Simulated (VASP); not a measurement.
# SbAsN2 (P4/mmm) in VASP: further runs

SbAsN2 is run at these levels: PBE; tasks: single point, relaxation of cell and atoms.

All numbers are computed with VASP 6.6.1; they aren't measurements. Logs are shortened: lines on timing, memory, paths and dates and some standing lists are left out, and cuts for length are marked.

**1. The cell of the first run**

It takes space group P4/mmm (No. 123, tetragonal). Conventional cell: a = 3.048 Å, b = 3.048 Å, c = 6.318 Å, α = 90.00°, β = 90.00°, γ = 90.00°. Within 3.3 Å of Sb (site symmetry 4/mmm) lie 8 N at 2.47 Å and 4 Sb at 3.05 Å. Within 2.6 Å of As (site symmetry 4/mmm) lie 2 N at 1.96 Å. N (site symmetry 4mm) has 1 As at 1.96 Å and 1 N at 2.41 Å and 4 Sb at 2.47 Å within 2.6 Å.

The cell was generated, and may not be a known phase.

**2. Single point, PBE**

Input file INCAR:

```
PREC = Accurate ; ENCUT = 520
EDIFF = 1E-6 ; ISMEAR = 0
SIGMA = 0.1 ; LREAL = False
LASPH = True ; NELM = 100
ALGO = Normal ; ISIF = 2
LWAVE = False ; LCHARG = False
GGA = PE ; NBANDS = 18
```

Input file KPOINTS:

```
regular mesh
0
Gamma
  16 16 8
```

Input file POSCAR:

```
SbAsN2
1.0
    3.0476906023      0.0000000000      0.0000000000
    0.0000000000      3.0476906023      0.0000000000
    0.0000000000      0.0000000000      6.3184046193
Sb As N
1 1 2
Direct
    0.0000000000      0.0000000000      0.0000000000
    0.5000000000      0.5000000000      0.5000000000
    0.5000000000      0.5000000000      0.8096824330
    0.5000000000      0.5000000000      0.1903175670
```

Potentials or basis: VASP PAW PBE potentials, release 64 (Sb, As, N).

On the command line:

```bash
$ cat potpaw_PBE.64/Sb/POTCAR potpaw_PBE.64/As/POTCAR potpaw_PBE.64/N/POTCAR > POTCAR
$ mpirun -np 1 vasp_std > vasp.out
```

OUTCAR:

```text
PREC = Accurate
   ENCUT = 520
   EDIFF = 1E-6
   ISMEAR = 0
   LREAL = False
   LASPH = True
   NELM = 100
   ISIF = 2
   GGA = PE

 ion  position               nearest neighbor table
   1  0.000  0.000  0.000-   3 2.47   4 2.47   3 2.47   4 2.47   3 2.47   4 2.47   3 2.47   4 2.47

   2  0.500  0.500  0.500-   3 1.96   4 1.96
   3  0.500  0.500  0.810-   2 1.96   1 2.47   1 2.47   1 2.47   1 2.47
   4  0.500  0.500  0.190-   2 1.96   1 2.47   1 2.47   1 2.47   1 2.47

  LATTYP: Found a simple tetragonal cell.
 ALAT       =     3.0476906023
 C/A-ratio  =     2.0731778398

  Lattice vectors:

 A1 = (   3.0476906023,   0.0000000000,   0.0000000000)
 A2 = (   0.0000000000,   3.0476906023,   0.0000000000)
 A3 = (   0.0000000000,   0.0000000000,   6.3184046193)

Analysis of symmetry for initial positions (statically):
=====================================================================
 Subroutine PRICEL returns:
 Original cell was already a primitive cell.

 Routine SETGRP: Setting up the symmetry group for a
 simple tetragonal supercell.

 Subroutine GETGRP returns: Found 16 space group operations
 (whereof 16 operations were pure point group operations)
 out of a pool of 16 trial point group operations.

The static configuration has the point symmetry D_4h.

Analysis of symmetry for dynamics (positions and initial velocities):
=====================================================================
 Subroutine PRICEL returns:
 Original cell was already a primitive cell.

 Routine SETGRP: Setting up the symmetry group for a
 simple tetragonal supercell.

 Subroutine GETGRP returns: Found 16 space group operations
 (whereof 16 operations were pure point group operations)
 out of a pool of 16 trial point group operations.

The dynamic configuration has the point symmetry D_4h.

 Subroutine INISYM returns: Found 16 space group operations
 (whereof 16 operations are pure point group operations),
 and found     1 'primitive' translations

----------------------------------------------------------------------------------------

                                     Primitive cell

  volume of cell :      58.6880

  direct lattice vectors                    reciprocal lattice vectors
     3.047690602  0.000000000  0.000000000     0.328117296  0.000000000  0.000000000
     0.000000000  3.047690602  0.000000000     0.000000000  0.328117296  0.000000000
     0.000000000  0.000000000  6.318404619     0.000000000  0.000000000  0.158267800

  length of vectors
     3.047690602  3.047690602  6.318404619     0.328117296  0.328117296  0.158267800

  position of ions in fractional coordinates (direct lattice)
     0.000000000  0.000000000  0.000000000
     0.500000000  0.500000000  0.500000000
     0.500000000  0.500000000  0.809682433
     0.500000000  0.500000000  0.190317567

  ion indices of the primitive-cell ions
   primitive index   ion index
                 1           1
                 2           2
                 3           3
                 4           4

----------------------------------------------------------------------------------------

 KPOINTS: regular mesh

Automatic generation of k-mesh.
 Grid dimensions read from file:
 generate k-points for:   16   16    8

 Generating k-lattice:

  Cartesian coordinates                     Fractional coordinates (reciprocal lattice)
     0.020507331  0.000000000  0.000000000     0.062500000  0.000000000  0.000000000
     0.000000000  0.020507331  0.000000000     0.000000000  0.062500000  0.000000000
     0.000000000  0.000000000  0.019783475     0.000000000  0.000000000  0.125000000

  Length of vectors
     0.020507331  0.020507331  0.019783475

  Shift w.r.t. Gamma in fractional coordinates (k-lattice)
     0.000000000  0.000000000  0.000000000

 Subroutine IBZKPT returns following result:
 ===========================================

 Found    225 irreducible k-points:

 Following reciprocal coordinates:
            Coordinates               Weight
  0.000000  0.000000  0.000000      1.000000
  0.062500  0.000000  0.000000      4.000000
  0.125000  0.000000  0.000000      4.000000
  0.187500  0.000000  0.000000      4.000000
  0.250000  0.000000  0.000000      4.000000
  0.312500  0.000000  0.000000      4.000000
[... 16 lines left out ...]
  0.437500  0.125000  0.000000      8.000000
  0.500000  0.125000  0.000000      4.000000
 [... further k-points ...]
   k-points           NKPTS =    225   k-points in BZ     NKDIM =    225   number of bands    NBANDS=     18
   number of dos      NEDOS =    301   number of ions     NIONS =      4
   total plane-waves  NPLWV =  27648
   dimension x,y,z NGX =    24 NGY =   24 NGZ =   48
   dimension x,y,z NGXF=    48 NGYF=   48 NGZF=   96
   ions per type =               1   1   2
   NGX,Y,Z   is equivalent  to a cutoff of  13.09, 13.09, 12.63 a.u.
   NGXF,Y,Z  is equivalent  to a cutoff of  26.18, 26.18, 25.26 a.u.
 SYSTEM =  unknown system
   PREC   = accura    normal or accurate (medium, high low for compatibility)
   ISTART =      0    job   : 0-new  1-cont  2-samecut
   ICHARG =      2    charge: 1-file 2-atom 10-const
   ISPIN  =      1    spin polarized calculation?
   LNONCOLLINEAR =      F non collinear calculations
   LSORBIT =      F    spin-orbit coupling
   LASPH  =      T    aspherical Exc in radial PAW
   ENCUT  =  520.0 eV  38.22 Ry    6.18 a.u.   5.67  5.67 11.75*2*pi/ulx,y,z
   NELM   =    100;   NELMIN=  2; NELMDL= -5     # of ELM steps
   EDIFF  = 0.1E-05   stopping-criterion for ELM
   LREAL  =      F    real-space projection
[... 7 lines left out ...]
   TEBEG  =    0.0;   TEEND  =   0.0 temperature during run
   PSTRESS=    0.0 pullay stress
   NELECT =      20.0000    total number of electrons
   NUPDOWN=      -1.0000    fix difference up-down
   EMIN   =  10.00;   EMAX   =-10.00  energy-range for DOS
   EFERMI =   0.00;   METHOD = LEGACY
   ISMEAR =     0;   SIGMA  =   0.10  broadening in eV -4-tet -1-fermi 0-gaus
   EFERMI_NEDOS =   21; number of points for ismear=-14 and -15
   IALGO  =     38    algorithm
   IMIX   =      4    mixing-type and parameters
     AMIX     =   0.40;   BMIX     =  1.00
     AMIX_MAG =   1.60;   BMIX_MAG =  1.00
  volume/ion in A,a.u.               =      14.67        99.01
  Fermi-wavevector in a.u.,A,eV,Ry     =   1.143497  2.160896 17.790785  1.307586
  Thomas-Fermi vector in A             =   2.280192
   LORBIT       =      0    0 simple, 1 ext, 2 COOP (PROOUT), +10 PAW based schemes
   GGA     = PE    functional components
   LHFCALC =     F    Hartree Fock is set to
   AEXX    =    0.0000 exact exchange contribution
   IVDW    =     0    specifies the selected vdW correction
   LEPSILON=     F    determine dielectric tensor
   LRPA    =     F    only Hartree local field effects (RPA)
 non-spin polarized calculation
 Gauss-broadening in eV      SIGMA  =   0.10
  energy-cutoff  :      520.00
  volume of cell :       58.69
 maximum number of plane-waves:      1612
 NGX is ok and might be reduce to    24

 number of electron      20.0000003 magnetization

 Free energy of the ion-electron system (eV)
  ---------------------------------------------------
  ext. energy  EPLUGINS =         0.00000000
  ---------------------------------------------------
  free energy    TOTEN  =       -21.02485620 eV

  energy without entropy =      -21.01581804  energy(sigma->0) =      -21.02033712

 E-fermi :   7.0891     XC(G=0): -10.8512

 val. band max:        7.0876336927   @ k =   0.2500   0.2500   0.1250
 cond. band min:       7.1002335680   @ k =   0.3750   0.1875   0.3750
 fundamental gap:      0.0125998753
 Fermi energy:         7.0890711070

 k-point     1 :       0.0000    0.0000    0.0000
  band No.  band energies     occupation
      1     -10.1827      2.00000
      2      -7.5408      2.00000
      3      -5.3157      2.00000
      4       1.1137      2.00000
      5       3.0912      2.00000
      6       4.2223      2.00000
[... 10 lines left out ...]
     17      15.2808      0.00000
     18      15.2808      0.00000

 k-point     2 :       0.0625    0.0000    0.0000
  band No.  band energies     occupation
      1     -10.1376      2.00000
      2      -7.5117      2.00000
      3      -5.2709      2.00000
      4       0.9597      2.00000
      5       3.1120      2.00000
      6       4.1513      2.00000
[... 10 lines left out ...]
     17      15.2230      0.00000
     18      15.5030      0.00000

 k-point     3 :       0.1250    0.0000    0.0000
  band No.  band energies     occupation
      1     -10.0045      2.00000
      2      -7.4269      2.00000
      3      -5.1388      2.00000
      4       0.5105      2.00000
      5       3.1669      2.00000
      6       4.0377      2.00000
[... 10 lines left out ...]
     17      15.2391      0.00000
     18      16.1929      0.00000

 k-point     4 :       0.1875    0.0000    0.0000
  band No.  band energies     occupation
      1      -9.7904      2.00000
      2      -7.2947      2.00000
      3      -4.9267      2.00000
      4      -0.1694      2.00000
      5       3.2202      2.00000
      6       4.0029      2.00000
[... 375 lines left out ...]
      4      -2.2750      2.00000
      5       2.3790      2.00000
      6       3.4390      2.00000
[... 10 lines left out ...]
     17      16.8620      0.00000
     18      16.9558      0.00000

 k-point    23 :       0.4375    0.1250    0.0000
  band No.  band energies     occupation
      1      -8.4824      2.00000
      2      -6.6076      2.00000
      3      -3.5227      2.00000
      4      -2.7927      2.00000
      5       2.0763      2.00000
      6       3.2627      2.00000
[... 10 lines left out ...]
     17      16.3655      0.00000
     18      16.8443      0.00000

 k-point    24 :       0.5000    0.1250    0.0000
  band No.  band energies     occupation
      1      -8.3908      2.00000
      2      -6.5688      2.00000
      3      -3.3467      2.00000
      4      -3.0476      2.00000
      5       1.9698      2.00000
      6       3.0732      2.00000
[... 10 lines left out ...]
     17      15.9497      0.00000
     18      16.7987      0.00000

 [... further k-points ...]

------------------------ aborting loop because EDIFF is reached ----------------------------------------

  FORCE on cell =-STRESS in cart. coord.  units (eV):
  Direction    XX          YY          ZZ          XY          YZ          ZX
  --------------------------------------------------------------------------------------
  -------------------------------------------------------------------------------------
  Total       -0.2252421     -0.2252421      0.0359825      0.0000000     -0.0000000      0.0000000
  in kB       -6.1490926     -6.1490926      0.9823206      0.0000000     -0.0000000      0.0000000
  external PRESSURE =      -3.7719548 kB  Pullay stress =       0.0000000 kB

 VOLUME and BASIS-vectors are now :
 -----------------------------------------------------------------------------
  energy-cutoff  :      520.00
  volume of cell :       58.69
      direct lattice vectors                 reciprocal lattice vectors
     3.047690602  0.000000000  0.000000000     0.328117296  0.000000000  0.000000000
     0.000000000  3.047690602  0.000000000     0.000000000  0.328117296  0.000000000
     0.000000000  0.000000000  6.318404619     0.000000000  0.000000000  0.158267800

 POSITION                                       TOTAL-FORCE (eV/Angst)
 -----------------------------------------------------------------------------------
      0.00000      0.00000      0.00000         0.000000      0.000000      0.000000
      1.52385      1.52385      3.15920         0.000000      0.000000      0.000000
      1.52385      1.52385      5.11590         0.000000      0.000000      0.092910
      1.52385      1.52385      1.20250         0.000000     -0.000000     -0.092910
 -----------------------------------------------------------------------------------
    total drift:                                0.000000     -0.000000      0.000000

  FREE ENERGIE OF THE ION-ELECTRON SYSTEM (eV)
  ---------------------------------------------------
  free  energy   TOTEN  =       -21.0248562029 eV

  energy  without entropy=      -21.0158180378  energy(sigma->0) =      -21.02033712
```

It took 65 s on 1 thread of Intel Xeon 6975P-C (Granite Rapids), shared host; peak memory 0.36 GiB.

What came out:

- Free energy: -21.0249 eV
- Pressure: -0.4 GPa
- Largest force: 0.093 eV/Å
- Band gap on the k mesh: zero (bands 10 and 11 overlap by 2.83 eV)

Forces on the atoms (eV/Å):
```
Sb   0.000  0.000  0.000
As   0.000  0.000  0.000
N    0.000  0.000  0.093
N    0.000  0.000 -0.093
```

Stress tensor (GPa, compression positive):
```
-0.61  0.00  0.00
 0.00 -0.61  0.00
 0.00  0.00  0.10
```

Caveat: spin-orbit coupling is left out, which moves the levels of the heavy elements.

[end of part 1 of 2]

The gap in the log of VASP goes by the Fermi energy; the results here count the filled bands.